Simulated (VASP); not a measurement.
Runs of VASP 6.6.1 on NiO (rocksalt type). It takes space group Fm-3m (No. 225, cubic). Conventional cell: a = 4.217 Å, b = 4.217 Å, c = 4.217 Å, α = 90.00°, β = 90.00°, γ = 90.00°. Within 2.8 Å of Ni (site symmetry m-3m) lie 6 O at 2.11 Å. Within 2.8 Å of O (site symmetry m-3m) lie 6 Ni at 2.11 Å. 

```csv
task,level,potentials or basis,gap on the mesh (eV),pressure (GPa),moment (μB)
electric field gradients,r2SCAN,"VASP PAW PBE potentials, release 64 (Ni, O)",0.81,-4.1,2.00
electric field gradients,PBE,"VASP PAW PBE potentials, release 64 (Ni, O)",none,-0.4,1.78
single point,LDA,"VASP PAW LDA potentials, release 64 (Ni, O)",none,-24.6,(a)
single point,PBE,"VASP PAW PBE potentials, release 64 (Ni, O)",none,-0.4,1.78
single point,PBEsol,"VASP PAW PBE potentials, release 64 (Ni, O)",none,(b),1.55
```

Alike in all rows: spin collinear, ferromagnetic start; cell as given; k mesh 16 × 16 × 16; cutoff (eV) 520; smearing fermi-dirac 0.03 eV.

Task: Fill in the values left out.

Result: (a) 0.14; (b) -12.0.

Caveats: a cell with one magnetic atom can't hold antiferromagnetic order, which such compounds often take (at least some runs); semilocal functionals often make such compounds metallic where correlation or magnetic order opens a gap, which also shifts bond lengths (at least some runs); the cell stands under tension (at least some runs); the PAW data sets were made with another functional, which shifts forces and pressure a little (at least some runs).

A k mesh can miss the band edges.

A gap of «none» marks levels without a gap at the run's occupations.

Timing: 5 timed runs behind this (inputs of 2 atoms) took 71 s to 2.7 min of wall time each (median 95 s), on one MPI rank of various AMD EPYC and Intel Xeon processors. For example: PBEsol single point, 71 s; PBE single point, 80 s; LDA single point, 95 s. Launch command: `mpirun -np 1 vasp_std > vasp.out`. Each time covers all that its run computed. The hosts were shared with other jobs.
